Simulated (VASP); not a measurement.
**KSn4S8: single point with PBE+D3(BJ)**

The system is KSn4S8, a slab with vacuum.

```xyz
13
Lattice="7.4000 0.0000 0.0000 -3.7000 6.4086 0.0000 0.0000 0.0000 15.9000" Properties=species:S:1:pos:R:3 pbc="T T T"
Sn    0.0346   -0.0032    2.4731
Sn   -1.8497    3.2174    2.3976
Sn    3.7225   -0.0009    2.4150
Sn    1.8814    3.1931    2.4789
S     1.8794    1.0727    3.9786
S     0.0610    2.1263    1.0049
S     0.0214    4.2329    3.9419
S    -1.8570    5.3648    0.9582
S     5.5964    1.0935    3.9429
S     3.6758    2.1540    0.9648
S     3.6745    4.2886    3.9887
S     1.9099    5.3040    1.0009
K     1.2071    5.7301    6.2045
```

```yaml
Program: VASP 6.6.1
Task: single point
Functional: PBE
Dispersion: D3(BJ)
Potentials_or_basis: VASP PAW PBE potentials, release 64 (Sn_d, S, K_sv)
Cutoff: 520 eV
k_mesh: 2 × 2 × 1
Occupations: fermi-dirac, width 0.05 eV
Spin: collinear spin, zero start
Starting_moments: "[0.0, 0.0, 0.0, 0.0, 0.0, 0.0, 0.0, 0.0, 0.0, 0.0, 0.0, 0.0, 0.0] μB"
```

```
Largest force                                         : 0.093 eV/Å
Net moment                                            : 0.00 μB per cell
Valence electrons inside the program's atomic spheres : Sn 12.18, 12.17, 12.19 (each value once); S 3.70, 3.73, 3.69, 3.72 (each value once); K 7.56
Dispersion energy per atom                            : -0.231 eV
```

Forces in eV/Å, atoms in the order of the input:
```
Sn  -0.005  0.006 -0.005
Sn  -0.004  0.001 -0.008
Sn  -0.007  0.004 -0.007
Sn  -0.009 -0.001 -0.004
S   -0.013  0.004 -0.002
S   -0.009 -0.006  0.003
S   -0.015 -0.003 -0.007
S   -0.012  0.007  0.012
S    0.002  0.007 -0.007
S   -0.001  0.003  0.006
S   -0.004  0.011 -0.001
S    0.000  0.014  0.007
K    0.078 -0.048  0.014
```

Levels at points of the mesh, in eV from the Fermi level:
Spin up:
| k point | band 52 | band 53 | band 54 | band 55 | band 56 | band 57 | band 58 | band 59 | band 60 | band 61 |
| --- | --- | --- | --- | --- | --- | --- | --- | --- | --- | --- |
| (0.00, 0.00, 0.00) | -1.81 | -1.81 | -1.77 | -1.62 | -1.61 | -0.23 | -0.09 | 0.08 | 0.56 | 1.78 |
| (0.50, 0.00, 0.00) | -2.25 | -2.00 | -1.92 | -1.60 | -1.60 | 0.82 | 0.88 | 1.07 | 1.09 | 2.07 |
| (0.00, 0.50, 0.00) | -2.24 | -2.00 | -1.93 | -1.62 | -1.58 | 0.80 | 0.90 | 1.04 | 1.12 | 2.07 |
| (0.50, 0.50, 0.00) | -2.25 | -2.04 | -1.88 | -1.62 | -1.61 | 0.87 | 0.95 | 0.99 | 1.08 | 2.09 |
Spin down:
```csv
k point,band 52,band 53,band 54,band 55,band 56,band 57,band 58,band 59,band 60,band 61
"(0.00, 0.00, 0.00)",-1.81,-1.81,-1.77,-1.62,-1.61,-0.23,-0.09,0.08,0.56,1.78
"(0.50, 0.00, 0.00)",-2.25,-2.00,-1.92,-1.60,-1.60,0.82,0.88,1.07,1.09,2.07
"(0.00, 0.50, 0.00)",-2.24,-2.00,-1.93,-1.62,-1.58,0.80,0.90,1.04,1.12,2.07
"(0.50, 0.50, 0.00)",-2.25,-2.04,-1.88,-1.62,-1.61,0.87,0.95,0.99,1.08,2.09
```

Wall time 2.8 min on 1 × NVIDIA H100 80GB with 1 thread of AMD EPYC 7R13 Processor (Zen 3) (shared host), peak memory 1.9 GiB.

Caveat: the k points lie up to 0.49 Å⁻¹ apart; spin-orbit coupling is left out, which moves the levels of the heavy elements.
